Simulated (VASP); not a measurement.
# InAs (F-43m) in VASP: further runs

InAs is run at these levels: PBEsol; tasks: single point, relaxation of cell and atoms.

All numbers are computed with VASP 6.6.1; they aren't measurements. Logs are shortened: lines on timing, memory, paths and dates and some standing lists are left out, and cuts for length are marked.

## 1. The cell of the first run

It takes space group F-43m (No. 216, cubic). The conventional cell has a = 5.991 Å, b = 5.991 Å, c = 5.991 Å, α = 90.00°, β = 90.00°, γ = 90.00°. In (site symmetry -43m) has 4 As at 2.59 Å within 3.4 Å. As (site symmetry -43m) has 4 In at 2.59 Å within 3.4 Å.

## 2. Single point, PBEsol

The input, INCAR:

```
SYSTEM = InAs
  PREC = Accurate
  ENCUT = 500
  EDIFF = 1E-6
  ISMEAR = 0
  SIGMA = 0.01
  LREAL = .False.
  LASPH = .True.
  NELM = 120
  ALGO = Normal
  ISIF = 2
  LWAVE = .False.
  LCHARG = .False.
  GGA = PS
  NBANDS = 16
  GGA_COMPAT = .False.
```

The input, KPOINTS:

```
Automatic mesh
0
Gamma
  10 10 10
  0 0 0
```

The input, POSCAR:

```
InAs
1.0
    0.0000000000      2.9953932078      2.9953932078
    2.9953932078      0.0000000000      2.9953932078
    2.9953932078      2.9953932078      0.0000000000
In As
1 1
Direct
    0.0000000000      0.0000000000      0.0000000000
    0.2500000000      0.2500000000      0.2500000000
```

Potentials or basis: VASP PAW PBE potentials, release 64 (In_d, As).

Command:

```
$ cat potpaw_PBE.64/In_d/POTCAR potpaw_PBE.64/As/POTCAR > POTCAR
$ mpirun -np 1 vasp_std > vasp.out
```

OUTCAR:

```text
SYSTEM = InAs
   PREC = Accurate
   ENCUT = 500
   EDIFF = 1E-6
   ISMEAR = 0
   LREAL = .False.
   LASPH = .True.
   NELM = 120
   ISIF = 2
   GGA = PS

 ion  position               nearest neighbor table
   1  0.000  0.000  0.000-   2 2.59   2 2.59   2 2.59   2 2.59
   2  0.250  0.250  0.250-   1 2.59   1 2.59   1 2.59   1 2.59

  LATTYP: Found a face centered cubic cell.
 ALAT       =     5.9907864156

  Lattice vectors:

 A1 = (   0.0000000000,   2.9953932078,   2.9953932078)
 A2 = (   2.9953932078,   0.0000000000,   2.9953932078)
 A3 = (   2.9953932078,   2.9953932078,   0.0000000000)

Analysis of symmetry for initial positions (statically):
=====================================================================
 Subroutine PRICEL returns:
 Original cell was already a primitive cell.

 Routine SETGRP: Setting up the symmetry group for a
 face centered cubic supercell.

 Subroutine GETGRP returns: Found 24 space group operations
 (whereof 24 operations were pure point group operations)
 out of a pool of 48 trial point group operations.

The static configuration has the point symmetry T_d .

Analysis of symmetry for dynamics (positions and initial velocities):
=====================================================================
 Subroutine PRICEL returns:
 Original cell was already a primitive cell.

 Routine SETGRP: Setting up the symmetry group for a
 face centered cubic supercell.

 Subroutine GETGRP returns: Found 24 space group operations
 (whereof 24 operations were pure point group operations)
 out of a pool of 48 trial point group operations.

The dynamic configuration has the point symmetry T_d .

 Subroutine INISYM returns: Found 24 space group operations
 (whereof 24 operations are pure point group operations),
 and found     1 'primitive' translations

----------------------------------------------------------------------------------------

                                     Primitive cell

  volume of cell :      53.7516

  direct lattice vectors                    reciprocal lattice vectors
     0.000000000  2.995393208  2.995393208    -0.166922993  0.166922993  0.166922993
     2.995393208  0.000000000  2.995393208     0.166922993 -0.166922993  0.166922993
     2.995393208  2.995393208  0.000000000     0.166922993  0.166922993 -0.166922993
[... 74 lines left out ...]
 SYSTEM =  InAs
   PREC   = accura    normal or accurate (medium, high low for compatibility)
   ISTART =      0    job   : 0-new  1-cont  2-samecut
   ICHARG =      2    charge: 1-file 2-atom 10-const
   ISPIN  =      1    spin polarized calculation?
   LNONCOLLINEAR =      F non collinear calculations
   LSORBIT =      F    spin-orbit coupling
   LASPH  =      T    aspherical Exc in radial PAW
   ENCUT  =  500.0 eV  36.75 Ry    6.06 a.u.   7.72  7.72  7.72*2*pi/ulx,y,z
   NELM   =    120;   NELMIN=  2; NELMDL= -5     # of ELM steps
   EDIFF  = 0.1E-05   stopping-criterion for ELM
   LREAL  =      F    real-space projection
   EDIFFG = 0.1E-04   stopping-criterion for IOM
   NSW    =      0    number of steps for IOM
   IBRION =     -1    ionic relax: 0-MD 1-quasi-New 2-CG
   NFREE  =      0    steps in history (QN), initial steepest desc. (CG)
   ISIF   =      2    stress and relaxation
   ISYM   =      2    0-nonsym 1-usesym 2-fastsym
   POTIM  = 0.5000    time-step for ionic-motion
   TEBEG  =    0.0;   TEEND  =   0.0 temperature during run
   PSTRESS=    0.0 pullay stress
   NELECT =      18.0000    total number of electrons
   NUPDOWN=      -1.0000    fix difference up-down
   EMIN   =  10.00;   EMAX   =-10.00  energy-range for DOS
   EFERMI =   0.00;   METHOD = LEGACY
   ISMEAR =     0;   SIGMA  =   0.01  broadening in eV -4-tet -1-fermi 0-gaus
   EFERMI_NEDOS =   21; number of points for ismear=-14 and -15
   IALGO  =     38    algorithm
   IMIX   =      4    mixing-type and parameters
     AMIX     =   0.40;   BMIX     =  1.00
     AMIX_MAG =   1.60;   BMIX_MAG =  1.00
  volume/ion in A,a.u.               =      26.88       181.37
  Fermi-wavevector in a.u.,A,eV,Ry     =   1.136846  2.148328 17.584441  1.292420
  Thomas-Fermi vector in A             =   2.273552
   LORBIT       =      0    0 simple, 1 ext, 2 COOP (PROOUT), +10 PAW based schemes
   GGA     = PS    functional components
   LHFCALC =     F    Hartree Fock is set to
   AEXX    =    0.0000 exact exchange contribution
   IVDW    =     0    specifies the selected vdW correction
   LEPSILON=     F    determine dielectric tensor
   LRPA    =     F    only Hartree local field effects (RPA)
 non-spin polarized calculation
 Gauss-broadening in eV      SIGMA  =   0.01
  energy-cutoff  :      500.00
  volume of cell :       53.75
 maximum number of plane-waves:      1387
   NGX = 15   NGY = 15   NGZ = 15

 number of electron      17.9999999 magnetization

 Free energy of the ion-electron system (eV)
  ---------------------------------------------------
  ext. energy  EPLUGINS =         0.00000000
  ---------------------------------------------------
  free energy    TOTEN  =        -8.46408510 eV

  energy without entropy =       -8.46406967  energy(sigma->0) =       -8.46407738

 E-fermi :   4.6645     XC(G=0):  -9.4073

 val. band max:        4.6614148539   @ k =   0.0000   0.0000   0.0000
 cond. band min:       5.5955760528   @ k =   0.5000   0.0000   0.0000
 fundamental gap:      0.9341611989
 Fermi energy:         4.6644604226

 k-point     1 :       0.0000    0.0000    0.0000
  band No.  band energies     occupation
      1      -9.7335      2.00000
      2      -9.7335      2.00000
      3      -9.7335      2.00000
      4      -9.5931      2.00000
      5      -9.5931      2.00000
      6      -7.4157      2.00000
[... 433 lines left out ...]
      3      -9.6634      2.00000
      4      -9.6240      2.00000
      5      -9.5739      2.00000
      6      -5.8640      2.00000
[... 8 lines left out ...]
     15      15.8081      0.00000
     16      16.8067      0.00000

 [... further k-points ...]
[... 5 lines left out ...]
  --------------------------------------------------------------------------------------
  -------------------------------------------------------------------------------------
  Total        1.0380846      1.0380846      1.0380846      0.0000000     -0.0000000     -0.0000000
  in kB       30.9422459     30.9422459     30.9422459      0.0000000     -0.0000000     -0.0000000
  external PRESSURE =      30.9422459 kB  Pullay stress =       0.0000000 kB

 VOLUME and BASIS-vectors are now :
 -----------------------------------------------------------------------------
  energy-cutoff  :      500.00
  volume of cell :       53.75
      direct lattice vectors                 reciprocal lattice vectors
     0.000000000  2.995393208  2.995393208    -0.166922993  0.166922993  0.166922993
     2.995393208  0.000000000  2.995393208     0.166922993 -0.166922993  0.166922993
     2.995393208  2.995393208  0.000000000     0.166922993  0.166922993 -0.166922993

 POSITION                                       TOTAL-FORCE (eV/Angst)
 -----------------------------------------------------------------------------------
      0.00000      0.00000      0.00000        -0.000000      0.000000      0.000000
      1.49770      1.49770      1.49770         0.000000     -0.000000      0.000000
 -----------------------------------------------------------------------------------
    total drift:                               -0.000000     -0.000000     -0.000000

  FREE ENERGIE OF THE ION-ELECTRON SYSTEM (eV)
  ---------------------------------------------------
  free  energy   TOTEN  =        -8.4640850964 eV

  energy  without entropy=       -8.4640696701  energy(sigma->0) =       -8.46407738
```

OSZICAR:

```text
N       E                     dE             d eps       ncg     rms          rms(c)
DAV:   1     0.109442360762E+03    0.10944E+03   -0.82508E+03  1504   0.119E+03
DAV:   2    -0.171872713870E+01   -0.11116E+03   -0.10672E+03  1672   0.286E+02
DAV:   3    -0.859670467601E+01   -0.68780E+01   -0.68471E+01  1928   0.714E+01
DAV:   4    -0.876591270126E+01   -0.16921E+00   -0.16917E+00  1872   0.124E+01
DAV:   5    -0.877291713205E+01   -0.70044E-02   -0.70043E-02  2136   0.215E+00    0.469E+00
DAV:   6    -0.850038125048E+01    0.27254E+00   -0.38551E-01  2392   0.116E+01    0.257E+00
DAV:   7    -0.846538511656E+01    0.34996E-01   -0.11410E-01  2128   0.348E+00    0.698E-01
DAV:   8    -0.846378912734E+01    0.15960E-02   -0.14160E-02  1904   0.135E+00    0.219E-01
DAV:   9    -0.846399202241E+01   -0.20290E-03   -0.89145E-04  1832   0.251E-01    0.119E-01
DAV:  10    -0.846406758584E+01   -0.75563E-04   -0.14649E-04  2184   0.192E-01    0.671E-02
DAV:  11    -0.846408594574E+01   -0.18360E-04   -0.52170E-05  1744   0.112E-01    0.418E-02
DAV:  12    -0.846408509637E+01    0.84936E-06   -0.56261E-06  1848   0.313E-02
   1 F= -.84640851E+01 E0= -.84640774E+01  d E =-.154262E-04
```

It used 28 s of CPU time on 1 thread of Intel(R) Xeon(R) Processor (Emerald Rapids) (shared host).

Results:

```yaml
Free_energy: -8.4641 eV
Pressure: 3.1 GPa
Band_gap_on_the_k_mesh: zero (filled and empty bands touch)
```

Caveat: the cell stands under pressure; semilocal functionals underestimate gaps, and a narrow one can read as zero; the PAW data sets were made with another functional, which shifts forces and pressure a little; spin-orbit coupling is left out, which moves the levels of the heavy elements.

## 3. Single point, PBEsol

The input, INCAR:

```
PREC = Accurate
ENCUT = 500
EDIFF = 1E-6
ISMEAR = 0
SIGMA = 0.1
LREAL = False
LASPH = True
NELM = 120
ALGO = Normal
ISIF = 2
LWAVE = False
LCHARG = False
GGA = PS
NBANDS = 16
GGA_COMPAT = False
```

The input, KPOINTS:

```
Automatic mesh
0
Gamma
  10 10 10
```

POSCAR is that of step 2.

Potentials or basis: VASP PAW PBE potentials, release 64 (In_d, As).

Command:

```
$ cat potpaw_PBE.64/In_d/POTCAR potpaw_PBE.64/As/POTCAR > POTCAR
$ mpirun -np 1 vasp_std > vasp.out
```

OUTCAR:

```text
PREC = Accurate
   ENCUT = 500
   EDIFF = 1E-6
   ISMEAR = 0
   LREAL = False
   LASPH = True
   NELM = 120
   ISIF = 2
   GGA = PS

 ion  position               nearest neighbor table
   1  0.000  0.000  0.000-   2 2.59   2 2.59   2 2.59   2 2.59
   2  0.250  0.250  0.250-   1 2.59   1 2.59   1 2.59   1 2.59

  LATTYP: Found a face centered cubic cell.
 ALAT       =     5.9907864156

  Lattice vectors:

 A1 = (   0.0000000000,   2.9953932078,   2.9953932078)
 A2 = (   2.9953932078,   0.0000000000,   2.9953932078)
[... 625 lines left out ...]
      4      -9.6240      2.00000
      5      -9.5739      2.00000
      6      -5.8640      2.00000
[... 8 lines left out ...]
     15      15.8081      0.00000
     16      16.8067      0.00000

 [... further k-points ...]
[... 5 lines left out ...]
  --------------------------------------------------------------------------------------
  -------------------------------------------------------------------------------------
  Total        1.0381274      1.0381274      1.0381274      0.0000000     -0.0000000      0.0000000
  in kB       30.9435191     30.9435191     30.9435191      0.0000000     -0.0000000      0.0000000
  external PRESSURE =      30.9435191 kB  Pullay stress =       0.0000000 kB

 VOLUME and BASIS-vectors are now :
 -----------------------------------------------------------------------------
  energy-cutoff  :      500.00
  volume of cell :       53.75
      direct lattice vectors                 reciprocal lattice vectors
     0.000000000  2.995393208  2.995393208    -0.166922993  0.166922993  0.166922993
     2.995393208  0.000000000  2.995393208     0.166922993 -0.166922993  0.166922993
     2.995393208  2.995393208  0.000000000     0.166922993  0.166922993 -0.166922993

 POSITION                                       TOTAL-FORCE (eV/Angst)
 -----------------------------------------------------------------------------------
      0.00000      0.00000      0.00000        -0.000000      0.000000      0.000000
      1.49770      1.49770      1.49770         0.000000      0.000000     -0.000000
 -----------------------------------------------------------------------------------
    total drift:                               -0.000000     -0.000000     -0.000000

  FREE ENERGIE OF THE ION-ELECTRON SYSTEM (eV)
  ---------------------------------------------------
  free  energy   TOTEN  =        -8.4642313630 eV

  energy  without entropy=       -8.4640307622  energy(sigma->0) =       -8.46413106
```

stdout:

```text
POSCAR found type information on POSCAR InAs
 POSCAR found :  2 types and       2 ions
 scaLAPACK will be used
 -----------------------------------------------------------------------------
|                                                                             |
|                                                                             |
|     You enforced a specific xc type in the INCAR file but a different       |
|     I HOPE YOU KNOW WHAT YOU ARE DOING!                                     |
|                                                                             |
 -----------------------------------------------------------------------------

 LDA part: xc-table for (Slater+PW92), standard interpolation
 POSCAR, INCAR and KPOINTS ok, starting setup
 FFT: planning ... GRIDC
 FFT: planning ... GRID_SOFT
 FFT: planning ... GRID
 WAVECAR not read
 entering main loop
```

Run time: 14 s. Hardware: 1 thread of Intel Xeon 8481C, shared host; peak memory 0.2 GiB.

What came out:

| Item | Value |
| --- | --- |
| Free energy | -8.4642 eV |
| Pressure | 3.1 GPa |
| Band gap on the k mesh | zero (filled and empty bands touch) |

Levels at points of the mesh, in eV from the Fermi level:
```tsv
k point	band 5	band 6	band 7	band 8	band 9	band 10	band 11	band 12	band 13	band 14
(0.00, 0.00, 0.00)	-14.29	-12.12	-0.18	-0.04	-0.04	-0.04	3.83	3.83	3.83	7.38
(0.50, 0.00, 0.00)	-14.29	-10.54	-6.00	-1.08	-1.08	0.89	4.60	4.60	6.70	9.02
(0.50, 0.50, 0.00)	-14.27	-9.96	-6.05	-2.48	-2.48	1.35	1.94	9.22	9.38	9.38
```

Caveat: the cell stands under pressure; semilocal functionals underestimate gaps, and a narrow one can read as zero; the PAW data sets were made with another functional, which shifts forces and pressure a little; spin-orbit coupling is left out, which moves the levels of the heavy elements.

(Part 1 of 2 ends here.)

The gap in the log of VASP goes by the Fermi energy; the results here count the filled bands.